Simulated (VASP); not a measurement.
YCu2S2, 5 atoms in the cell. The structure is trigonal, space group P-3m1 (No. 164). The conventional cell has a = 3.927 Å, b = 3.927 Å, c = 6.414 Å, α = 90.00°, β = 90.00°, γ = 120.00°. Y (site symmetry -3m) has 6 S at 2.84 Å and 6 Cu at 3.15 Å within 3.7 Å. Within 3.2 Å of Cu (site symmetry 3m) lie 4 S at 2.32 to 2.51 Å and 3 Cu at 3.04 Å and 3 Y at 3.15 Å. S (site symmetry 3m) has 4 Cu at 2.32 to 2.51 Å and 3 Y at 2.84 Å within 3.1 Å. 

* Program: VASP 6.6.1
* Task: single point
* Functional: PBE
* Potentials or basis: VASP PAW PBE potentials, release 64 (Y_sv, Cu, S)
* Cutoff: 600 eV
* k mesh: 3 × 3 × 1
* Occupations: fermi-dirac, width 0.024 eV
* Spin: no spin polarisation
* Dipole correction: no
* Further INCAR settings: ALGO = Normal; EDIFF = 1e-06; NBANDS = 30

Potentials or basis: VASP PAW PBE potentials, release 64 (Y_sv, Cu, S).

Launch:

```sh
$ cat potpaw_PBE.64/Y_sv/POTCAR potpaw_PBE.64/Cu/POTCAR potpaw_PBE.64/S/POTCAR > POTCAR
$ mpirun -np 1 vasp_std > vasp.out
```

Hardware: 1 thread of Intel Xeon 8259CL, on a shared host.

Problem. Estimate the wall time of this run.

Solution. It took 54 s on 1 thread of Intel Xeon 8259CL (shared host), peak memory 0.24 GiB. Counts: scf iterations 15, k points 3.
